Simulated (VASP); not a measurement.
Input of a VASP 6.6.1 run:

Contents of INCAR:

```
PREC = Accurate
ENCUT = 520
EDIFF = 1E-7
ISMEAR = -1
SIGMA = 0.08
LREAL = F
LASPH = T
NELM = 100
ALGO = Normal
ISIF = 2
LWAVE = F
LCHARG = T
LELF = T
LVHAR = T
NBANDS = 11
```

File KPOINTS:

```
regular mesh
0
Gamma
  15 15 15
```

File POSCAR:

```
Ca
1.0
   -1.7917109563      1.7917109563      1.7917109563
    1.7917109563     -1.7917109563      1.7917109563
    1.7917109563      1.7917109563     -1.7917109563
Ca
1
Direct
    0.0000000000      0.0000000000      0.0000000000
```

Potentials or basis: VASP PAW LDA potentials, release 64 (Ca_sv).

The run is started by

```console
$ cat potpaw_LDA.64/Ca_sv/POTCAR > POTCAR
$ mpirun -np 1 vasp_std > vasp.out
```

(1) Predict the pressure.

(2) Estimate the band gap on the k mesh.

Results:

(1) 20.1 GPa.

(2) zero (bands 5 and 6 overlap by 1.57 eV).

Caveat: the cell stands under pressure.

The LDA single point behind this took 30 s of wall time on one MPI rank of Intel Xeon 8259CL. The host was shared with other jobs.
